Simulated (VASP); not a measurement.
# CuMo (P4/mmm) in VASP: single point with PBE

Aim: the single point of CuMo with PBE.

Everything below comes from runs of VASP 6.6.1. Logs are shortened: lines on timing, memory, paths and dates and some standing lists are left out, and cuts for length are marked.

### 1 The cell of the first run

The structure is tetragonal, space group P4/mmm (No. 123). The conventional cell has a = 2.564 Å, b = 2.564 Å, c = 4.202 Å, α = 90.00°, β = 90.00°, γ = 90.00°. Within 3.4 Å of Cu (site symmetry 4/mmm) lie 4 Cu at 2.56 Å and 8 Mo at 2.78 Å. Within 3.4 Å of Mo (site symmetry 4/mmm) lie 4 Mo at 2.56 Å and 8 Cu at 2.78 Å.

The cell was generated, and may not be a known phase.

### 2 Single point, PBE, collinear spin

Contents of INCAR:

```
ALGO     = Normal         # electronic algorithm
EDIFF    = 1E-6           # SCF threshold, eV
ENCUT    = 600            # plane-wave cutoff, eV
GGA      = PE             # functional
GGA_COMPAT= F            
ISIF     = 2              # what is computed and relaxed
ISMEAR   = 0              # smearing method
ISPIN    = 2              # spin polarisation
LASPH    = T              # aspherical terms in the spheres
LCHARG   = T              # write CHGCAR
LELF     = T              # ELF
LMAXMIX  = 4              # l up to which the mixer works
LORBIT   = 11             # projections on sites
LREAL    = F              # projectors in reciprocal space
LVHAR    = T            
LWAVE    = F              # write WAVECAR
MAGMOM   = 0 1            # initial moments
NBANDS   = 24             # bands
NELM     = 200            # most SCF steps
PREC     = Accurate       # precision mode
SIGMA    = 0.1            # smearing width, eV
```

Contents of KPOINTS:

```
k-points
0
Gamma
  6 6 4
```

Contents of POSCAR:

```
CuMo
1.0
    2.5642405723      0.0000000000      0.0000000000
    0.0000000000      2.5642405723      0.0000000000
    0.0000000000      0.0000000000      4.2015002648
Cu Mo
1 1
Direct
    0.0000000000      0.0000000000      0.0000000000
    0.5000000000      0.5000000000      0.5000000000
```

Potentials or basis: VASP PAW PBE potentials, release 64 (Cu, Mo_sv).

Launch:

```console
$ cat potpaw_PBE.64/Cu/POTCAR potpaw_PBE.64/Mo_sv/POTCAR > POTCAR
$ mpirun -np 1 vasp_std > vasp.out
```

OUTCAR:

```text
EDIFF = 1E-6
   ENCUT = 600
   GGA = PE
   ISIF = 2
   ISMEAR = 0
   ISPIN = 2
   LASPH = T
   LORBIT = 11
   LREAL = F
   NELM = 200
   PREC = Accurate

 ion  position               nearest neighbor table
   1  0.000  0.000  0.000-   2 2.78   2 2.78   2 2.78   2 2.78   2 2.78   2 2.78   2 2.78   2 2.78

   2  0.500  0.500  0.500-   1 2.78   1 2.78   1 2.78   1 2.78   1 2.78   1 2.78   1 2.78   1 2.78

  LATTYP: Found a simple tetragonal cell.
 ALAT       =     2.5642405723
 C/A-ratio  =     1.6384969141

  Lattice vectors:

 A1 = (   2.5642405723,   0.0000000000,   0.0000000000)
 A2 = (   0.0000000000,   2.5642405723,   0.0000000000)
 A3 = (   0.0000000000,   0.0000000000,   4.2015002648)

Analysis of symmetry for initial positions (statically):
=====================================================================
 Subroutine PRICEL returns:
 Original cell was already a primitive cell.

 Routine SETGRP: Setting up the symmetry group for a
 simple tetragonal supercell.

 Subroutine GETGRP returns: Found 16 space group operations
 (whereof 16 operations were pure point group operations)
 out of a pool of 16 trial point group operations.

The static configuration has the point symmetry D_4h.

Analysis of symmetry for dynamics (positions and initial velocities):
=====================================================================
 Subroutine PRICEL returns:
 Original cell was already a primitive cell.

 Routine SETGRP: Setting up the symmetry group for a
 simple tetragonal supercell.

 Subroutine GETGRP returns: Found 16 space group operations
 (whereof 16 operations were pure point group operations)
 out of a pool of 16 trial point group operations.

The dynamic configuration has the point symmetry D_4h.

Analysis of structural, dynamic, and magnetic symmetry:
=====================================================================
 Subroutine PRICEL returns:
 Original cell was already a primitive cell.

 Routine SETGRP: Setting up the symmetry group for a
 simple tetragonal supercell.

 Subroutine GETGRP returns: Found 16 space group operations
 (whereof 16 operations were pure point group operations)
 out of a pool of 16 trial point group operations.

The overall configuration has the point symmetry D_4h.

 Subroutine INISYM returns: Found 16 space group operations
 (whereof 16 operations are pure point group operations),
 and found     1 'primitive' translations

----------------------------------------------------------------------------------------

                                     Primitive cell

  volume of cell :      27.6262

  direct lattice vectors                    reciprocal lattice vectors
     2.564240572  0.000000000  0.000000000     0.389979010  0.000000000  0.000000000
     0.000000000  2.564240572  0.000000000     0.000000000  0.389979010  0.000000000
     0.000000000  0.000000000  4.201500265     0.000000000  0.000000000  0.238010219

  length of vectors
     2.564240572  2.564240572  4.201500265     0.389979010  0.389979010  0.238010219

  position of ions in fractional coordinates (direct lattice)
     0.000000000  0.000000000  0.000000000
     0.500000000  0.500000000  0.500000000

  ion indices of the primitive-cell ions
   primitive index   ion index
                 1           1
                 2           2

----------------------------------------------------------------------------------------

 KPOINTS: k-points

Automatic generation of k-mesh.
 Grid dimensions read from file:
 generate k-points for:    6    6    4

 Generating k-lattice:

  Cartesian coordinates                     Fractional coordinates (reciprocal lattice)
     0.064996502  0.000000000  0.000000000     0.166666667  0.000000000  0.000000000
     0.000000000  0.064996502  0.000000000     0.000000000  0.166666667  0.000000000
     0.000000000  0.000000000  0.059502555     0.000000000  0.000000000  0.250000000

  Length of vectors
     0.064996502  0.064996502  0.059502555

  Shift w.r.t. Gamma in fractional coordinates (k-lattice)
     0.000000000  0.000000000  0.000000000

 Subroutine IBZKPT returns following result:
 ===========================================

 Found     30 irreducible k-points:

 Following reciprocal coordinates:
            Coordinates               Weight
  0.000000  0.000000  0.000000      1.000000
  0.166667  0.000000  0.000000      4.000000
  0.333333  0.000000  0.000000      4.000000
  0.500000  0.000000  0.000000      2.000000
  0.166667  0.166667  0.000000      4.000000
  0.333333  0.166667  0.000000      8.000000
[... 16 lines left out ...]
  0.333333  0.000000  0.500000      4.000000
  0.500000  0.000000  0.500000      2.000000
 [... further k-points ...]
   k-points           NKPTS =     30   k-points in BZ     NKDIM =     30   number of bands    NBANDS=     24
   number of dos      NEDOS =    301   number of ions     NIONS =      2
   total plane-waves  NPLWV =  14400
   dimension x,y,z NGX =    20 NGY =   20 NGZ =   36
   dimension x,y,z NGXF=    40 NGYF=   40 NGZF=   72
   ions per type =               1   1
   NGX,Y,Z   is equivalent  to a cutoff of  12.97, 12.97, 14.24 a.u.
   NGXF,Y,Z  is equivalent  to a cutoff of  25.93, 25.93, 28.49 a.u.
 SYSTEM =  unknown system
   PREC   = accura    normal or accurate (medium, high low for compatibility)
   ISTART =      0    job   : 0-new  1-cont  2-samecut
   ICHARG =      2    charge: 1-file 2-atom 10-const
   ISPIN  =      2    spin polarized calculation?
   LNONCOLLINEAR =      F non collinear calculations
   LSORBIT =      F    spin-orbit coupling
   LASPH  =      T    aspherical Exc in radial PAW
   ENCUT  =  600.0 eV  44.10 Ry    6.64 a.u.   5.12  5.12  8.39*2*pi/ulx,y,z
   NELM   =    200;   NELMIN=  2; NELMDL= -5     # of ELM steps
   EDIFF  = 0.1E-05   stopping-criterion for ELM
   LREAL  =      F    real-space projection
   EDIFFG = 0.1E-04   stopping-criterion for IOM
   NSW    =      0    number of steps for IOM
   IBRION =     -1    ionic relax: 0-MD 1-quasi-New 2-CG
   NFREE  =      0    steps in history (QN), initial steepest desc. (CG)
   ISIF   =      2    stress and relaxation
   ISYM   =      2    0-nonsym 1-usesym 2-fastsym
   POTIM  = 0.5000    time-step for ionic-motion
   TEBEG  =    0.0;   TEEND  =   0.0 temperature during run
   PSTRESS=    0.0 pullay stress
   NELECT =      25.0000    total number of electrons
   NUPDOWN=      -1.0000    fix difference up-down
   EMIN   =  10.00;   EMAX   =-10.00  energy-range for DOS
   EFERMI =   0.00;   METHOD = LEGACY
   ISMEAR =     0;   SIGMA  =   0.10  broadening in eV -4-tet -1-fermi 0-gaus
   EFERMI_NEDOS =   21; number of points for ismear=-14 and -15
   IALGO  =     38    algorithm
   IMIX   =      4    mixing-type and parameters
     AMIX     =   0.40;   BMIX     =  1.00
     AMIX_MAG =   1.60;   BMIX_MAG =  1.00
  volume/ion in A,a.u.               =      13.81        93.22
  Fermi-wavevector in a.u.,A,eV,Ry     =   1.583486  2.992354 34.115622  2.507427
  Thomas-Fermi vector in A             =   2.683249
   LORBIT       =     11    0 simple, 1 ext, 2 COOP (PROOUT), +10 PAW based schemes
   GGA     = PE    functional components
   LHFCALC =     F    Hartree Fock is set to
   AEXX    =    0.0000 exact exchange contribution
   IVDW    =     0    specifies the selected vdW correction
   LEPSILON=     F    determine dielectric tensor
   LRPA    =     F    only Hartree local field effects (RPA)
 spin polarized calculation
 Gauss-broadening in eV      SIGMA  =   0.10
  energy-cutoff  :      600.00
  volume of cell :       27.63
 maximum number of plane-waves:       944
   NGX = 11   NGY = 11   NGZ = 17

 number of electron      24.9999981 magnetization       0.0001897

 number of electron      24.9999981 magnetization      -0.0000042

 Free energy of the ion-electron system (eV)
  ---------------------------------------------------
  ext. energy  EPLUGINS =         0.00000000
  ---------------------------------------------------
  free energy    TOTEN  =       -14.30693009 eV

  energy without entropy =      -14.30099253  energy(sigma->0) =      -14.30396131

 E-fermi :  10.1028     XC(G=0): -13.0488

 val. band max:       10.0960179932   @ k =   0.3333   0.1667   0.5000
 cond. band min:      10.2115195339   @ k =   0.5000   0.5000   0.0000
 fundamental gap:      0.1155015406
 Fermi energy:        10.1027878649

 spin component 1

 k-point     1 :       0.0000    0.0000    0.0000
  band No.  band energies     occupation
      1     -50.7449      1.00000
      2     -24.8264      1.00000
      3     -23.9464      1.00000
      4     -23.9464      1.00000
      5       2.0587      1.00000
      6       5.1316      1.00000
[... 16 lines left out ...]
     23      32.0226      0.00000
     24      32.6705      0.00000

 k-point     2 :       0.1667    0.0000    0.0000
  band No.  band energies     occupation
      1     -50.6893      1.00000
      2     -24.7760      1.00000
      3     -24.3788      1.00000
      4     -23.9087      1.00000
      5       2.7852      1.00000
      6       5.5649      1.00000
[... 16 lines left out ...]
     23      31.5496      0.00000
     24      34.7202      0.00000

 k-point     3 :       0.3333    0.0000    0.0000
  band No.  band energies     occupation
      1     -50.5759      1.00000
      2     -25.1902      1.00000
      3     -24.6736      1.00000
      4     -23.8325      1.00000
      5       4.6133      1.00000
      6       6.2121      1.00000
[... 16 lines left out ...]
     23      31.5264      0.00000
     24      34.0773      0.00000
[... 514 lines left out ...]
 k-point    23 :       0.3333    0.0000    0.5000
  band No.  band energies     occupation
      1     -50.5756      1.00000
      2     -25.1874      1.00000
      3     -24.6839      1.00000
      4     -23.8322      1.00000
      5       4.6600      1.00000
      6       5.6518      1.00000
[... 16 lines left out ...]
     23      31.8257      0.00000
     24      33.5982      0.00000

 k-point    24 :       0.5000    0.0000    0.5000
  band No.  band energies     occupation
      1     -50.5180      1.00000
      2     -25.5698      1.00000
      3     -24.6291      1.00000
      4     -23.7936      1.00000
      5       4.4861      1.00000
      6       5.6077      1.00000
[... 16 lines left out ...]
     23      31.7508      0.00000
     24      32.9051      0.00000

 [... further k-points ...]

 spin component 2

 k-point     1 :       0.0000    0.0000    0.0000
  band No.  band energies     occupation
      1     -50.7449      1.00000
      2     -24.8266      1.00000
      3     -23.9464      1.00000
      4     -23.9464      1.00000
      5       2.0586      1.00000
      6       5.1316      1.00000
[... 16 lines left out ...]
     23      32.0226      0.00000
     24      32.6706      0.00000

 k-point     2 :       0.1667    0.0000    0.0000
  band No.  band energies     occupation
      1     -50.6893      1.00000
      2     -24.7761      1.00000
      3     -24.3788      1.00000
      4     -23.9087      1.00000
      5       2.7852      1.00000
      6       5.5649      1.00000
[... 16 lines left out ...]
     23      31.5495      0.00000
     24      34.7203      0.00000

 k-point     3 :       0.3333    0.0000    0.0000
  band No.  band energies     occupation
      1     -50.5760      1.00000
      2     -25.1902      1.00000
      3     -24.6737      1.00000
      4     -23.8325      1.00000
      5       4.6133      1.00000
      6       6.2121      1.00000
[... 16 lines left out ...]
     23      31.5265      0.00000
     24      34.0774      0.00000
[... 514 lines left out ...]
 k-point    23 :       0.3333    0.0000    0.5000
  band No.  band energies     occupation
      1     -50.5757      1.00000
      2     -25.1873      1.00000
      3     -24.6840      1.00000
      4     -23.8322      1.00000
      5       4.6600      1.00000
      6       5.6519      1.00000
[... 16 lines left out ...]
     23      31.8257      0.00000
     24      33.6437      0.00000

 k-point    24 :       0.5000    0.0000    0.5000
  band No.  band energies     occupation
      1     -50.5180      1.00000
      2     -25.5698      1.00000
      3     -24.6292      1.00000
      4     -23.7936      1.00000
      5       4.4860      1.00000
      6       5.6077      1.00000
[... 16 lines left out ...]
     23      31.7507      0.00000
     24      32.9051      0.00000

 [... further k-points ...]
[... 5 lines left out ...]
  --------------------------------------------------------------------------------------
  -------------------------------------------------------------------------------------
  Total        0.1109154      0.1109154      0.1794921      0.0000000      0.0000000      0.0000000
  in kB        6.4325118      6.4325118     10.4095995      0.0000000      0.0000000      0.0000000
  external PRESSURE =       7.7582077 kB  Pullay stress =       0.0000000 kB

 VOLUME and BASIS-vectors are now :
 -----------------------------------------------------------------------------
  energy-cutoff  :      600.00
  volume of cell :       27.63
      direct lattice vectors                 reciprocal lattice vectors
     2.564240572  0.000000000  0.000000000     0.389979010  0.000000000  0.000000000
     0.000000000  2.564240572  0.000000000     0.000000000  0.389979010  0.000000000
     0.000000000  0.000000000  4.201500265     0.000000000  0.000000000  0.238010219

 POSITION                                       TOTAL-FORCE (eV/Angst)
 -----------------------------------------------------------------------------------
      0.00000      0.00000      0.00000         0.000000      0.000000      0.000000
      1.28212      1.28212      2.10075         0.000000      0.000000      0.000000
 -----------------------------------------------------------------------------------
    total drift:                               -0.000000      0.000000      0.000000

  FREE ENERGIE OF THE ION-ELECTRON SYSTEM (eV)
  ---------------------------------------------------
  free  energy   TOTEN  =       -14.3069300940 eV

  energy  without entropy=      -14.3009925287  energy(sigma->0) =      -14.30396131

 total charge

# of ion       s       p       d       tot
------------------------------------------
    1        0.461   0.464   9.103  10.028
    2        2.367   6.152   4.048  12.567
--------------------------------------------------
tot          2.828   6.616  13.151  22.596

 magnetization (x)

# of ion       s       p       d       tot
------------------------------------------
    1       -0.000  -0.000   0.000   0.000
    2       -0.000  -0.000  -0.000  -0.000
--------------------------------------------------
tot         -0.000  -0.000  -0.000  -0.000
```

Run time: 23 s. Hardware: 1 thread of Intel Xeon 8481C, shared host; peak memory 0.17 GiB.

What came out:

| Property | Result |
| --- | --- |
| Free energy | -14.3069 eV |
| Pressure | 0.8 GPa |
| Net moment | 0.00 μB per cell |
| Valence electrons inside the program's atomic spheres | Cu 10.03; Mo 12.57 |

Caveat: the k points lie up to 0.41 Å⁻¹ apart.
